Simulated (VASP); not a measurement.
# MgO in VASP: single point with PBEsol

Aim: the single point of MgO with PBEsol.

Everything below comes from runs of VASP 6.6.1. Logs are shortened: lines on timing, memory, paths and dates and some standing lists are left out, and cuts for length are marked.

## (1) The cell of the first run

The cell holds a slab with vacuum, 20 atoms: a = 2.980 Å, b = 2.980 Å, c = 34.967 Å, α = 90.00°, β = 90.00°, γ = 90.00°.

## (2) Single point, PBEsol

Contents of INCAR:

```
SYSTEM = MgO
ALGO = Normal
DIPOL = 0.5 0.5 0.500
EDIFF = 1E-6
ENCUT = 520
GGA = PS
IDIPOL = 3
ISIF = 2
ISMEAR = 0
LASPH = .True.
LCHARG = .False.
LDIPOL = .True.
LREAL = Auto
LWAVE = .False.
NBANDS = 56
NELM = 80
PREC = Accurate
SIGMA = 0.05
```

Contents of KPOINTS:

```
k-points
0
Gamma
  8 8 1
  0 0 0
```

Contents of POSCAR:

```
MgO
1.0
    2.9804294380      0.0000000000      0.0000000000
    0.0000000000      2.9804294380      0.0000000000
    0.0000000000      0.0000000000     34.9673368010
Mg O
10 10
Direct
    0.5000000000      0.5000000000      0.2294289775
    1.0000000000      0.0000000000      0.2889304588
    0.5000000000      0.5000000000      0.3493471430
    1.0000000000      0.0000000000      0.4095908783
    0.5000000000      0.5000000000      0.4698659151
    1.0000000000      0.0000000000      0.5301340849
    0.5000000000      0.5000000000      0.5904091218
    1.0000000000      0.0000000000      0.6506528570
    0.5000000000      0.5000000000      0.7110695411
    0.0000000000      0.0000000000      0.7705710224
    1.0000000000      0.0000000000      0.2280820500
    0.5000000000      0.5000000000      0.2891630058
    1.0000000000      0.0000000000      0.3493089799
    0.5000000000      0.5000000000      0.4095984475
    1.0000000000      0.0000000000      0.4698647610
    0.5000000000      0.5000000000      0.5301352392
    1.0000000000      0.0000000000      0.5904015527
    0.5000000000      0.5000000000      0.6506910202
    0.0000000000      0.0000000000      0.7108369941
    0.5000000000      0.5000000000      0.7719179498
```

Potentials or basis: VASP PAW PBE potentials, release 64 (Mg, O).

Run with:

```console
$ cat potpaw_PBE.64/Mg/POTCAR potpaw_PBE.64/O/POTCAR > POTCAR
$ mpirun -np 1 vasp_std > vasp.out
```

OUTCAR:

```text
SYSTEM = MgO
   EDIFF = 1E-6
   ENCUT = 520
   GGA = PS
   ISIF = 2
   ISMEAR = 0
   LASPH = .True.
   LREAL = Auto
   NELM = 80
   PREC = Accurate

 ion  position               nearest neighbor table
   1  0.500  0.500  0.229-  12 2.09  11 2.11  11 2.11  11 2.11  11 2.11   2 2.96   2 2.96   2 2.96
                             2 2.96
   2  0.000  0.000  0.289-  12 2.11  12 2.11  12 2.11  12 2.11  13 2.11  11 2.13   1 2.96   1 2.96
                             1 2.96   1 2.96   3 2.98   3 2.98   3 2.98   3 2.98
   3  0.500  0.500  0.349-  12 2.10  14 2.11  13 2.11  13 2.11  13 2.11  13 2.11   4 2.98   4 2.98
                             4 2.98   4 2.98   2 2.98   2 2.98   2 2.98   2 2.98
   4  0.000  0.000  0.410-  14 2.11  14 2.11  14 2.11  14 2.11  15 2.11  13 2.11   3 2.98   3 2.98
                             3 2.98   3 2.98   5 2.98   5 2.98   5 2.98   5 2.98
   5  0.500  0.500  0.470-  14 2.11  16 2.11  15 2.11  15 2.11  15 2.11  15 2.11   6 2.98   6 2.98
                             6 2.98   6 2.98   4 2.98   4 2.98   4 2.98   4 2.98
   6  0.000  0.000  0.530-  17 2.11  15 2.11  16 2.11  16 2.11  16 2.11  16 2.11   5 2.98   5 2.98
                             5 2.98   5 2.98   7 2.98   7 2.98   7 2.98   7 2.98
   7  0.500  0.500  0.590-  17 2.11  17 2.11  17 2.11  17 2.11  16 2.11  18 2.11   8 2.98   8 2.98
                             8 2.98   8 2.98   6 2.98   6 2.98   6 2.98   6 2.98
   8  0.000  0.000  0.651-  19 2.10  17 2.11  18 2.11  18 2.11  18 2.11  18 2.11   7 2.98   7 2.98
                             7 2.98   7 2.98   9 2.98   9 2.98   9 2.98   9 2.98
   9  0.500  0.500  0.711-  19 2.11  19 2.11  19 2.11  19 2.11  18 2.11  20 2.13  10 2.96  10 2.96
                            10 2.96  10 2.96   8 2.98   8 2.98   8 2.98   8 2.98
  10  0.000  0.000  0.771-  19 2.09  20 2.11  20 2.11  20 2.11  20 2.11   9 2.96   9 2.96   9 2.96
                             9 2.96
  11  0.000  0.000  0.228-   1 2.11   1 2.11   1 2.11   1 2.11   2 2.13
  12  0.500  0.500  0.289-   1 2.09   3 2.10   2 2.11   2 2.11   2 2.11   2 2.11
  13  0.000  0.000  0.349-   3 2.11   3 2.11   3 2.11   3 2.11   4 2.11   2 2.11
  14  0.500  0.500  0.410-   3 2.11   5 2.11   4 2.11   4 2.11   4 2.11   4 2.11
  15  0.000  0.000  0.470-   6 2.11   5 2.11   5 2.11   5 2.11   5 2.11   4 2.11
  16  0.500  0.500  0.530-   5 2.11   6 2.11   6 2.11   6 2.11   6 2.11   7 2.11
  17  0.000  0.000  0.590-   8 2.11   6 2.11   7 2.11   7 2.11   7 2.11   7 2.11
  18  0.500  0.500  0.651-   8 2.11   8 2.11   8 2.11   8 2.11   7 2.11   9 2.11
  19  0.000  0.000  0.711-  10 2.09   8 2.10   9 2.11   9 2.11   9 2.11   9 2.11
  20  0.500  0.500  0.772-  10 2.11  10 2.11  10 2.11  10 2.11   9 2.13

  LATTYP: Found a simple tetragonal cell.
 ALAT       =     2.9804294380
 C/A-ratio  =    11.7323149326

  Lattice vectors:

 A1 = (   2.9804294380,   0.0000000000,   0.0000000000)
 A2 = (   0.0000000000,   2.9804294380,   0.0000000000)
 A3 = (   0.0000000000,   0.0000000000,  34.9673368010)

Analysis of symmetry for initial positions (statically):
=====================================================================
 Subroutine PRICEL returns:
 Original cell was already a primitive cell.

 Routine SETGRP: Setting up the symmetry group for a
 simple tetragonal supercell.

 Subroutine GETGRP returns: Found 16 space group operations
 (whereof  8 operations were pure point group operations)
 out of a pool of 16 trial point group operations.

The static configuration has the point symmetry C_4v.
 The point group associated with its full space group is D_4h.

Analysis of symmetry for dynamics (positions and initial velocities):
=====================================================================
 Subroutine PRICEL returns:
 Original cell was already a primitive cell.

 Routine SETGRP: Setting up the symmetry group for a
 simple tetragonal supercell.

 Subroutine GETGRP returns: Found 16 space group operations
 (whereof  8 operations were pure point group operations)
 out of a pool of 16 trial point group operations.

The dynamic configuration has the point symmetry C_4v.
 The point group associated with its full space group is D_4h.

 Subroutine INISYM returns: Found 16 space group operations
 (whereof  8 operations are pure point group operations),
 and found     1 'primitive' translations

----------------------------------------------------------------------------------------

                                     Primitive cell

  volume of cell :     310.6134

  direct lattice vectors                    reciprocal lattice vectors
     2.980429438  0.000000000  0.000000000     0.335522119  0.000000000  0.000000000
     0.000000000  2.980429438  0.000000000     0.000000000  0.335522119  0.000000000
     0.000000000  0.000000000 34.967336801     0.000000000  0.000000000  0.028598117

  length of vectors
     2.980429438  2.980429438 34.967336801     0.335522119  0.335522119  0.028598117

  position of ions in fractional coordinates (direct lattice)
     0.500000000  0.500000000  0.229428977
     0.000000000  0.000000000  0.288930459
     0.500000000  0.500000000  0.349347143
     0.000000000  0.000000000  0.409590878
     0.500000000  0.500000000  0.469865915
     0.000000000  0.000000000  0.530134085
[... 12 lines left out ...]
     0.000000000  0.000000000  0.710836994
     0.500000000  0.500000000  0.771917950

  ion indices of the primitive-cell ions
   primitive index   ion index
                 1           1
                 2           2
                 3           3
                 4           4
                 5           5
                 6           6
[... 12 lines left out ...]
                19          19
                20          20

----------------------------------------------------------------------------------------

 KPOINTS: k-points

Automatic generation of k-mesh.
 Grid dimensions read from file:
 generate k-points for:    8    8    1

 Generating k-lattice:

  Cartesian coordinates                     Fractional coordinates (reciprocal lattice)
     0.041940265  0.000000000  0.000000000     0.125000000  0.000000000  0.000000000
     0.000000000  0.041940265  0.000000000     0.000000000  0.125000000  0.000000000
     0.000000000  0.000000000  0.028598117     0.000000000  0.000000000  1.000000000

  Length of vectors
     0.041940265  0.041940265  0.028598117

  Shift w.r.t. Gamma in fractional coordinates (k-lattice)
     0.000000000  0.000000000  0.000000000

 Subroutine IBZKPT returns following result:
 ===========================================

 Found     15 irreducible k-points:

 Following reciprocal coordinates:
            Coordinates               Weight
  0.000000  0.000000  0.000000      1.000000
  0.125000  0.000000  0.000000      4.000000
  0.250000  0.000000  0.000000      4.000000
  0.375000  0.000000  0.000000      4.000000
  0.500000  0.000000  0.000000      2.000000
  0.125000  0.125000  0.000000      4.000000
  0.250000  0.125000  0.000000      8.000000
  0.375000  0.125000  0.000000      8.000000
  0.500000  0.125000  0.000000      4.000000
  0.250000  0.250000  0.000000      4.000000
  0.375000  0.250000  0.000000      8.000000
  0.500000  0.250000  0.000000      4.000000
  0.375000  0.375000  0.000000      4.000000
  0.500000  0.375000  0.000000      4.000000
  0.500000  0.500000  0.000000      1.000000
   k-points           NKPTS =     15   k-points in BZ     NKDIM =     15   number of bands    NBANDS=     56
   number of dos      NEDOS =    301   number of ions     NIONS =     20
   total plane-waves  NPLWV = 155520
   dimension x,y,z NGX =    24 NGY =   24 NGZ =  270
   dimension x,y,z NGXF=    48 NGYF=   48 NGZF=  540
   ions per type =              10  10
   NGX,Y,Z   is equivalent  to a cutoff of  13.39, 13.39, 12.84 a.u.
   NGXF,Y,Z  is equivalent  to a cutoff of  26.77, 26.77, 25.67 a.u.
 SYSTEM =  MgO
   PREC   = accura    normal or accurate (medium, high low for compatibility)
   ISTART =      0    job   : 0-new  1-cont  2-samecut
   ICHARG =      2    charge: 1-file 2-atom 10-const
   ISPIN  =      1    spin polarized calculation?
   LNONCOLLINEAR =      F non collinear calculations
   LSORBIT =      F    spin-orbit coupling
   LASPH  =      T    aspherical Exc in radial PAW
   ENCUT  =  520.0 eV  38.22 Ry    6.18 a.u.   5.54  5.54 65.02*2*pi/ulx,y,z
   NELM   =     80;   NELMIN=  2; NELMDL= -5     # of ELM steps
   EDIFF  = 0.1E-05   stopping-criterion for ELM
   LREAL  =      T    real-space projection
   EDIFFG = 0.1E-04   stopping-criterion for IOM
   NSW    =      0    number of steps for IOM
   IBRION =     -1    ionic relax: 0-MD 1-quasi-New 2-CG
   NFREE  =      0    steps in history (QN), initial steepest desc. (CG)
   ISIF   =      2    stress and relaxation
   ISYM   =      2    0-nonsym 1-usesym 2-fastsym
   POTIM  = 0.5000    time-step for ionic-motion
   TEBEG  =    0.0;   TEEND  =   0.0 temperature during run
   PSTRESS=    0.0 pullay stress
   NELECT =      80.0000    total number of electrons
   NUPDOWN=      -1.0000    fix difference up-down
   EMIN   =  10.00;   EMAX   =-10.00  energy-range for DOS
   EFERMI =   0.00;   METHOD = LEGACY
   ISMEAR =     0;   SIGMA  =   0.05  broadening in eV -4-tet -1-fermi 0-gaus
   EFERMI_NEDOS =   21; number of points for ismear=-14 and -15
   IALGO  =     38    algorithm
   IMIX   =      4    mixing-type and parameters
     AMIX     =   0.40;   BMIX     =  1.00
     AMIX_MAG =   1.60;   BMIX_MAG =  1.00
  volume/ion in A,a.u.               =      15.53       104.81
  Fermi-wavevector in a.u.,A,eV,Ry     =   1.041593  1.968325 14.761180  1.084916
  Thomas-Fermi vector in A             =   2.176221
   LORBIT       =      0    0 simple, 1 ext, 2 COOP (PROOUT), +10 PAW based schemes
   GGA     = PS    functional components
   LHFCALC =     F    Hartree Fock is set to
   AEXX    =    0.0000 exact exchange contribution
   IVDW    =     0    specifies the selected vdW correction
   LEPSILON=     F    determine dielectric tensor
   LRPA    =     F    only Hartree local field effects (RPA)
 non-spin polarized calculation
 Gauss-broadening in eV      SIGMA  =   0.05
  energy-cutoff  :      520.00
  volume of cell :      310.61
 maximum number of plane-waves:      8443
 NGX is ok and might be reduce to    24

 dipolmoment           0.000000      0.000000      0.000000 electrons x Angstroem

 number of electron      79.9999973 magnetization

 dipolmoment           0.000000      0.000000     -0.000000 electrons x Angstroem

 Free energy of the ion-electron system (eV)
  ---------------------------------------------------
  ext. energy  EPLUGINS =         0.00000000
  ---------------------------------------------------
  free energy    TOTEN  =      -123.98596266 eV

  energy without entropy =     -123.98596266  energy(sigma->0) =     -123.98596266

 E-fermi :  -0.0059     XC(G=0):  -7.2259

 val. band max:       -0.2426828791   @ k =   0.0000   0.0000   0.0000
 cond. band min:       3.4992961687   @ k =   0.0000   0.0000   0.0000
 fundamental gap:      3.7419790478
 Fermi energy:        -0.0058550568

 k-point     1 :       0.0000    0.0000    0.0000
  band No.  band energies     occupation
      1     -17.3931      2.00000
      2     -17.2913      2.00000
      3     -17.1276      2.00000
      4     -16.9105      2.00000
      5     -16.6568      2.00000
      6     -16.3988      2.00000
[... 44 lines left out ...]
     51       7.9965      0.00000
     52       8.7590      0.00000
[... 768 lines left out ...]
     51      10.1503      0.00000
     52      10.1503      0.00000
 [bands above 52 left out]

------------------------ aborting loop because EDIFF is reached ----------------------------------------

 vacuum level on the upper side and lower side of the slab       (xc-potential included)        -0.129        -0.129

  FORCE on cell =-STRESS in cart. coord.  units (eV):
  Direction    XX          YY          ZZ          XY          YZ          ZX
  --------------------------------------------------------------------------------------
  -------------------------------------------------------------------------------------
  Total       -4.3938383     -4.3938383     -0.6267449      0.0000000      0.0000000      0.0000000
  in kB      -22.6638873    -22.6638873     -3.2328171      0.0000000      0.0000000      0.0000000
  external PRESSURE =     -16.1868639 kB  Pullay stress =       0.0000000 kB

 VOLUME and BASIS-vectors are now :
 -----------------------------------------------------------------------------
  energy-cutoff  :      520.00
  volume of cell :      310.61
      direct lattice vectors                 reciprocal lattice vectors
     2.980429438  0.000000000  0.000000000     0.335522119  0.000000000  0.000000000
     0.000000000  2.980429438  0.000000000     0.000000000  0.335522119  0.000000000
     0.000000000  0.000000000 34.967336801     0.000000000  0.000000000  0.028598117

 POSITION                                       TOTAL-FORCE (eV/Angst)
 -----------------------------------------------------------------------------------
      1.49021      1.49021      8.02252         0.000000      0.000000      0.018737
      0.00000      0.00000     10.10313        -0.000000     -0.000000      0.004799
      1.49021      1.49021     12.21574         0.000000     -0.000000     -0.003242
      0.00000      0.00000     14.32230        -0.000000     -0.000000      0.002545
      1.49021      1.49021     16.42996        -0.000000     -0.000000     -0.000151
      0.00000      0.00000     18.53738         0.000000     -0.000000      0.000151
[... 12 lines left out ...]
      0.00000      0.00000     24.85608        -0.000000     -0.000000      0.001299
      1.49021      1.49021     26.99191        -0.000000     -0.000000     -0.000523
 -----------------------------------------------------------------------------------
    total drift:                               -0.000000     -0.000000     -0.000011

  FREE ENERGIE OF THE ION-ELECTRON SYSTEM (eV)
  ---------------------------------------------------
  free  energy   TOTEN  =      -123.9859626617 eV

  energy  without entropy=     -123.9859626617  energy(sigma->0) =     -123.98596266

 vacuum level on the upper side and lower side of the slab         4.890         4.890
```

Wall time 12 min (1 thread of Intel Xeon Platinum 8375C at 2.90GHz (Ice Lake), shared host); peak memory 0.46 GiB.

Results:

- Free energy: -123.9860 eV
- Largest force: 0.019 eV/Å
- Band gap on the k mesh: 3.74 eV

Forces on the atoms (eV/Å):
```
Mg   0.000  0.000  0.019
Mg   0.000  0.000  0.005
Mg   0.000  0.000 -0.003
Mg   0.000  0.000  0.003
Mg   0.000  0.000  0.000
Mg   0.000  0.000  0.000
Mg   0.000  0.000 -0.003
Mg   0.000  0.000  0.003
Mg   0.000  0.000 -0.005
Mg   0.000  0.000 -0.019
O    0.000  0.000  0.001
O    0.000  0.000 -0.001
O    0.000  0.000  0.004
O    0.000  0.000  0.001
O    0.000  0.000  0.008
O    0.000  0.000 -0.008
O    0.000  0.000 -0.001
O    0.000  0.000 -0.004
O    0.000  0.000  0.001
O    0.000  0.000 -0.001
```

Levels at points of the mesh, in eV from the valence-band top:
```tsv
k point	band 36	band 37	band 38	band 39	band 40	band 41	band 42	band 43	band 44	band 45
(0.00, 0.00, 0.00)	-0.15	-0.05	-0.05	0.00	0.00	3.74	3.76	4.89	5.37	5.41
(0.50, 0.00, 0.00)	-0.64	-0.61	-0.61	-0.28	-0.28	6.87	6.87	7.75	7.75	7.96
(0.50, 0.50, 0.00)	-1.42	-1.40	-1.40	-0.59	-0.59	8.54	8.54	9.04	9.04	9.36
```

Caveat: the PAW data sets were made with another functional, which shifts forces and pressure a little.
